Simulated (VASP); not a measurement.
# MgSe (P6_3mc) in VASP: notebook

The runs below take MgSe through single point, with PBEsol.

All numbers are computed with VASP 6.6.1; they aren't measurements. Logs are shortened: lines on timing, memory, paths and dates and some standing lists are left out, and cuts for length are marked.

**1. The cell of the first run**

The structure is hexagonal, space group P6_3mc (No. 186). The conventional cell has a = 4.264 Å, b = 4.264 Å, c = 6.817 Å, α = 90.00°, β = 90.00°, γ = 120.00°. Within 3.4 Å of Mg (site symmetry 3m) lie 4 Se at 2.58 to 2.60 Å. Within 3.4 Å of Se (site symmetry 3m) lie 4 Mg at 2.58 to 2.60 Å.

**2. Single point, PBEsol (equal xx and yy strain of +1 %)**

INCAR

```
ALGO = Normal ; EDIFF = 1E-6
ENCUT = 600 ; GGA = PS
GGA_COMPAT = F ; ISIF = 2
ISMEAR = -1 ; LASPH = T
LCHARG = F ; LREAL = F
LWAVE = F ; NBANDS = 16
NELM = 120 ; PREC = Accurate
SIGMA = 0.01
```

KPOINTS

```
k-points
0
Gamma
  7 7 4
```

POSCAR

```
MgSe
1.0
    4.2636818855      0.0000000000      0.0000000000
   -2.1318409427      3.6924568265      0.0000000000
    0.0000000000      0.0000000000      6.8167178300
Mg Se
2 2
Direct
    0.6666666667      0.3333333333      0.4983122400
    0.3333333333      0.6666666667      0.9983122400
    0.6666666667      0.3333333333      0.8766877600
    0.3333333333      0.6666666667      0.3766877600
```

Potentials or basis: VASP PAW PBE potentials, release 64 (Mg, Se).

Command:

```
$ cat potpaw_PBE.64/Mg/POTCAR potpaw_PBE.64/Se/POTCAR > POTCAR
$ mpirun -np 1 vasp_std > vasp.out
```

OUTCAR:

```text
EDIFF = 1E-6
   ENCUT = 600
   GGA = PS
   ISIF = 2
   ISMEAR = -1
   LASPH = T
   LREAL = F
   NELM = 120
   PREC = Accurate

 ion  position               nearest neighbor table
   1  0.667  0.333  0.498-   3 2.58   4 2.60   4 2.60   4 2.60
   2  0.333  0.667  0.998-   4 2.58   3 2.60   3 2.60   3 2.60
   3  0.667  0.333  0.877-   1 2.58   2 2.60   2 2.60   2 2.60
   4  0.333  0.667  0.377-   2 2.58   1 2.60   1 2.60   1 2.60

  LATTYP: Found a hexagonal cell.
 ALAT       =     4.2636818855
 C/A-ratio  =     1.5987866856

  Lattice vectors:

 A1 = (   4.2636818855,   0.0000000000,   0.0000000000)
 A2 = (  -2.1318409427,   3.6924568265,   0.0000000000)
 A3 = (   0.0000000000,   0.0000000000,   6.8167178300)

Analysis of symmetry for initial positions (statically):
=====================================================================
 Subroutine PRICEL returns:
 Original cell was already a primitive cell.

 Routine SETGRP: Setting up the symmetry group for a
 hexagonal supercell.

 Subroutine GETGRP returns: Found 12 space group operations
 (whereof  6 operations were pure point group operations)
 out of a pool of 24 trial point group operations.

The static configuration has the point symmetry C_3v.
 The point group associated with its full space group is C_6v.

Analysis of symmetry for dynamics (positions and initial velocities):
=====================================================================
 Subroutine PRICEL returns:
 Original cell was already a primitive cell.

 Routine SETGRP: Setting up the symmetry group for a
 hexagonal supercell.

 Subroutine GETGRP returns: Found 12 space group operations
 (whereof  6 operations were pure point group operations)
 out of a pool of 24 trial point group operations.

The dynamic configuration has the point symmetry C_3v.
 The point group associated with its full space group is C_6v.

 Subroutine INISYM returns: Found 12 space group operations
 (whereof  6 operations are pure point group operations),
 and found     1 'primitive' translations

----------------------------------------------------------------------------------------

                                     Primitive cell

  volume of cell :     107.3187

  direct lattice vectors                    reciprocal lattice vectors
     4.263681885  0.000000000  0.000000000     0.234539074  0.135411197  0.000000000
    -2.131840943  3.692456826  0.000000000     0.000000000  0.270822395  0.000000000
     0.000000000  0.000000000  6.816717830     0.000000000  0.000000000  0.146698165

  length of vectors
     4.263681885  4.263681885  6.816717830     0.270822395  0.270822395  0.146698165

  position of ions in fractional coordinates (direct lattice)
     0.666666667  0.333333333  0.498312240
     0.333333333  0.666666667  0.998312240
     0.666666667  0.333333333  0.876687760
     0.333333333  0.666666667  0.376687760

  ion indices of the primitive-cell ions
   primitive index   ion index
                 1           1
                 2           2
                 3           3
                 4           4

----------------------------------------------------------------------------------------

 KPOINTS: k-points

Automatic generation of k-mesh.
 Grid dimensions read from file:
 generate k-points for:    7    7    4

 Generating k-lattice:

  Cartesian coordinates                     Fractional coordinates (reciprocal lattice)
     0.033505582  0.019344457  0.000000000     0.142857143  0.000000000  0.000000000
     0.000000000  0.038688914  0.000000000     0.000000000  0.142857143  0.000000000
     0.000000000  0.000000000  0.036674541     0.000000000  0.000000000  0.250000000

  Length of vectors
     0.038688914  0.038688914  0.036674541

  Shift w.r.t. Gamma in fractional coordinates (k-lattice)
     0.000000000  0.000000000  0.000000000

 Subroutine IBZKPT returns following result:
 ===========================================

 Found     24 irreducible k-points:

 Following reciprocal coordinates:
            Coordinates               Weight
  0.000000  0.000000  0.000000      1.000000
  0.142857  0.000000  0.000000      6.000000
  0.285714 -0.000000  0.000000      6.000000
  0.428571  0.000000  0.000000      6.000000
  0.142857  0.142857  0.000000      6.000000
  0.285714  0.142857  0.000000     12.000000
[... 16 lines left out ...]
  0.428571  0.142857  0.500000      6.000000
  0.285714  0.285714  0.500000      6.000000
   k-points           NKPTS =     24   k-points in BZ     NKDIM =     24   number of bands    NBANDS=     16
   number of dos      NEDOS =    301   number of ions     NIONS =      4
   total plane-waves  NPLWV =  69984
   dimension x,y,z NGX =    36 NGY =   36 NGZ =   54
   dimension x,y,z NGXF=    72 NGYF=   72 NGZF=  108
   ions per type =               2   2
   NGX,Y,Z   is equivalent  to a cutoff of  14.04, 14.04, 13.17 a.u.
   NGXF,Y,Z  is equivalent  to a cutoff of  28.07, 28.07, 26.34 a.u.
 SYSTEM =  unknown system
   PREC   = accura    normal or accurate (medium, high low for compatibility)
   ISTART =      0    job   : 0-new  1-cont  2-samecut
   ICHARG =      2    charge: 1-file 2-atom 10-const
   ISPIN  =      1    spin polarized calculation?
   LNONCOLLINEAR =      F non collinear calculations
   LSORBIT =      F    spin-orbit coupling
   LASPH  =      T    aspherical Exc in radial PAW
   ENCUT  =  600.0 eV  44.10 Ry    6.64 a.u.   8.52  8.52 13.61*2*pi/ulx,y,z
   NELM   =    120;   NELMIN=  2; NELMDL= -5     # of ELM steps
   EDIFF  = 0.1E-05   stopping-criterion for ELM
   LREAL  =      F    real-space projection
   EDIFFG = 0.1E-04   stopping-criterion for IOM
   NSW    =      0    number of steps for IOM
   IBRION =     -1    ionic relax: 0-MD 1-quasi-New 2-CG
   NFREE  =      0    steps in history (QN), initial steepest desc. (CG)
   ISIF   =      2    stress and relaxation
   ISYM   =      2    0-nonsym 1-usesym 2-fastsym
   POTIM  = 0.5000    time-step for ionic-motion
   TEBEG  =    0.0;   TEEND  =   0.0 temperature during run
   PSTRESS=    0.0 pullay stress
   NELECT =      16.0000    total number of electrons
   NUPDOWN=      -1.0000    fix difference up-down
   EMIN   =  10.00;   EMAX   =-10.00  energy-range for DOS
   EFERMI =   0.00;   METHOD = LEGACY
   ISMEAR =    -1;   SIGMA  =   0.01  broadening in eV -4-tet -1-fermi 0-gaus
   EFERMI_NEDOS =   21; number of points for ismear=-14 and -15
   IALGO  =     38    algorithm
   IMIX   =      4    mixing-type and parameters
     AMIX     =   0.40;   BMIX     =  1.00
     AMIX_MAG =   1.60;   BMIX_MAG =  1.00
  volume/ion in A,a.u.               =      26.83       181.06
  Fermi-wavevector in a.u.,A,eV,Ry     =   0.868073  1.640420 10.252683  0.753551
  Thomas-Fermi vector in A             =   1.986699
   LORBIT       =      0    0 simple, 1 ext, 2 COOP (PROOUT), +10 PAW based schemes
   GGA     = PS    functional components
   LHFCALC =     F    Hartree Fock is set to
   AEXX    =    0.0000 exact exchange contribution
   IVDW    =     0    specifies the selected vdW correction
   LEPSILON=     F    determine dielectric tensor
   LRPA    =     F    only Hartree local field effects (RPA)
 non-spin polarized calculation
  energy-cutoff  :      600.00
  volume of cell :      107.32
 maximum number of plane-waves:      3614
 NGX is ok and might be reduce to    36
   NGX = 17   NGY = 17   NGZ = 27

 number of electron      16.0000000 magnetization

 Free energy of the ion-electron system (eV)
  ---------------------------------------------------
  ext. energy  EPLUGINS =         0.00000000
  ---------------------------------------------------
  free energy    TOTEN  =       -16.02352034 eV

  energy without entropy =      -16.02352034  energy(sigma->0) =      -16.02352034

 E-fermi :   0.7486     XC(G=0):  -8.2676

 val. band max:        0.5404362939   @ k =   0.0000   0.0000   0.0000
 cond. band min:       2.9612768712   @ k =   0.0000   0.0000   0.0000
 fundamental gap:      2.4208405774
 Fermi energy:         0.7486085409

 k-point     1 :       0.0000    0.0000    0.0000
  band No.  band energies     occupation
      1     -11.1051      2.00000
      2     -10.5335      2.00000
      3      -2.6972      2.00000
      4       0.0048      2.00000
      5       0.0048      2.00000
      6       0.4560      2.00000
[... 8 lines left out ...]
     15       8.2180      0.00000
     16       9.0697      0.00000

 k-point     2 :       0.1429    0.0000    0.0000
  band No.  band energies     occupation
      1     -11.0259      2.00000
      2     -10.4957      2.00000
      3      -2.5513      2.00000
      4      -0.6260      2.00000
      5      -0.2666      2.00000
      6      -0.1612      2.00000
[... 8 lines left out ...]
     15       8.1869      0.00000
     16       8.5494      0.00000

 k-point     3 :       0.2857   -0.0000    0.0000
  band No.  band energies     occupation
      1     -10.8259      2.00000
      2     -10.4200      2.00000
      3      -2.1818      2.00000
      4      -1.6384      2.00000
      5      -1.2419      2.00000
      6      -0.4626      2.00000
[... 8 lines left out ...]
     15       8.4480      0.00000
     16       9.3032      0.00000

 k-point     4 :       0.4286    0.0000    0.0000
  band No.  band energies     occupation
      1     -10.6212      2.00000
      2     -10.3889      2.00000
      3      -2.3975      2.00000
      4      -1.8865      2.00000
      5      -1.4966      2.00000
      6      -0.6639      2.00000
[... 8 lines left out ...]
     15       8.9072      0.00000
     16      10.1926      0.00000
[... 324 lines left out ...]
 k-point    22 :       0.2857    0.1429    0.5000
  band No.  band energies     occupation
      1     -10.5342      2.00000
      2     -10.5342      2.00000
      3      -2.2870      2.00000
      4      -2.2870      2.00000
      5      -0.6919      2.00000
      6      -0.6919      2.00000
[... 8 lines left out ...]
     15       8.7998      0.00000
     16       8.7998      0.00000

 k-point    23 :       0.4286    0.1429    0.5000
  band No.  band energies     occupation
      1     -10.4693      2.00000
      2     -10.4693      2.00000
      3      -2.4937      2.00000
      4      -2.4937      2.00000
      5      -0.8464      2.00000
      6      -0.8464      2.00000
[... 8 lines left out ...]
     15       9.7297      0.00000
     16       9.7297      0.00000

 k-point    24 :       0.2857    0.2857    0.5000
  band No.  band energies     occupation
      1     -10.4541      2.00000
      2     -10.4541      2.00000
      3      -2.3393      2.00000
      4      -2.3393      2.00000
      5      -1.2658      2.00000
      6      -1.2658      2.00000
[... 8 lines left out ...]
     15       8.7788      0.00000
     16       8.7788      0.00000

------------------------ aborting loop because EDIFF is reached ----------------------------------------

  FORCE on cell =-STRESS in cart. coord.  units (eV):
  Direction    XX          YY          ZZ          XY          YZ          ZX
  --------------------------------------------------------------------------------------
  -------------------------------------------------------------------------------------
  Total       -0.9274171     -0.9274171     -0.4462423     -0.0000000     -0.0000000     -0.0000000
  in kB      -13.8455477    -13.8455477     -6.6620171     -0.0000000     -0.0000000     -0.0000000
  external PRESSURE =     -11.4510375 kB  Pullay stress =       0.0000000 kB

 VOLUME and BASIS-vectors are now :
 -----------------------------------------------------------------------------
  energy-cutoff  :      600.00
  volume of cell :      107.32
      direct lattice vectors                 reciprocal lattice vectors
     4.263681885  0.000000000  0.000000000     0.234539074  0.135411197  0.000000000
    -2.131840943  3.692456826  0.000000000     0.000000000  0.270822395  0.000000000
     0.000000000  0.000000000  6.816717830     0.000000000  0.000000000  0.146698165

 POSITION                                       TOTAL-FORCE (eV/Angst)
 -----------------------------------------------------------------------------------
      2.13184      1.23082      3.39685         0.000000      0.000000     -0.073553
     -0.00000      2.46164      6.80521         0.000000     -0.000000     -0.073553
      2.13184      1.23082      5.97613         0.000000      0.000000      0.073553
     -0.00000      2.46164      2.56777        -0.000000      0.000000      0.073553
 -----------------------------------------------------------------------------------
    total drift:                               -0.000000      0.000000     -0.000450

  FREE ENERGIE OF THE ION-ELECTRON SYSTEM (eV)
  ---------------------------------------------------
  free  energy   TOTEN  =       -16.0235203426 eV

  energy  without entropy=      -16.0235203426  energy(sigma->0) =      -16.02352034
```

Wall time 52 s (1 thread of Intel Xeon 6975P-C, shared host); peak memory 0.26 GiB.

What came out:

```
Free energy            : -16.0235 eV
Pressure               : -1.1 GPa
Largest force          : 0.074 eV/Å
Band gap on the k mesh : 2.42 eV, direct
```

Forces in eV/Å, atoms in the order of the input:
```
Mg   0.000  0.000 -0.074
Mg   0.000  0.000 -0.074
Se   0.000  0.000  0.074
Se   0.000  0.000  0.074
```

Levels at points of the mesh, in eV from the valence-band top:
| k point | band 5 | band 6 | band 7 | band 8 | band 9 | band 10 | band 11 | band 12 |
| --- | --- | --- | --- | --- | --- | --- | --- | --- |
| (0.00, 0.00, 0.00) | -0.54 | -0.08 | -0.08 | 0.00 | 2.42 | 3.71 | 6.64 | 6.64 |
| (0.00, 0.00, 0.50) | -0.32 | -0.32 | -0.32 | -0.32 | 3.96 | 3.96 | 6.81 | 6.81 |

Caveat: the cell differs from its parent crystal (equal xx and yy strain of +1 %); the PAW data sets were made with another functional, which shifts forces and pressure a little.

**3. Single point, PBEsol (equal xx and yy strain of +3 %)**

INCAR

```
PREC = Accurate
ENCUT = 600
EDIFF = 1E-6
ISMEAR = -1
SIGMA = 0.01
LREAL = F
LASPH = T
NELM = 120
ALGO = Normal
ISIF = 2
LWAVE = F
LCHARG = T
GGA = PS
LELF = T
LVHAR = T
NBANDS = 16
GGA_COMPAT = F
```

KPOINTS

```
regular mesh
0
Gamma
  7 7 4
```

POSCAR: that of step 2 with these lines changed.

```diff
@@ -2,4 +2,4 @@
 1.0
-    4.2636818855      0.0000000000      0.0000000000
-   -2.1318409427      3.6924568265      0.0000000000
+    4.3481112297      0.0000000000      0.0000000000
+   -2.1740556149      3.7655747834      0.0000000000
     0.0000000000      0.0000000000      6.8167178300
```

Potentials or basis: VASP PAW PBE potentials, release 64 (Mg, Se).

Command:

```
$ cat potpaw_PBE.64/Mg/POTCAR potpaw_PBE.64/Se/POTCAR > POTCAR
$ mpirun -np 1 vasp_std > vasp.out
```

Run time: 54 s. Hardware: 1 thread of Intel Xeon 6975P-C, shared host; peak memory 0.26 GiB.

The run converged. Its results:

| Item | Value |
| --- | --- |
| Free energy | -15.9590 eV |
| Pressure | -2.7 GPa |
| Largest force | 0.171 eV/Å |
| Band gap on the k mesh | 2.24 eV, direct |

Forces in eV/Å, atoms in the order of the input:
```
Mg   0.000  0.000 -0.171
Mg   0.000  0.000 -0.171
Se   0.000  0.000  0.171
Se   0.000  0.000  0.171
```

Stress tensor (GPa, compression positive):
```
-3.34  0.00  0.00
 0.00 -3.34  0.00
 0.00  0.00 -1.32
```

Levels at points of the mesh, in eV from the valence-band top:
| k point | band 6 | band 7 | band 8 | band 9 | band 10 | band 11 |
| --- | --- | --- | --- | --- | --- | --- |
| (0.00, 0.00, 0.00) | -0.12 | -0.12 | 0.00 | 2.24 | 3.49 | 6.46 |
| (0.00, 0.00, 0.50) | -0.36 | -0.36 | -0.36 | 3.75 | 3.75 | 6.65 |

Caveat: the cell differs from its parent crystal (equal xx and yy strain of +3 %); the PAW data sets were made with another functional, which shifts forces and pressure a little.
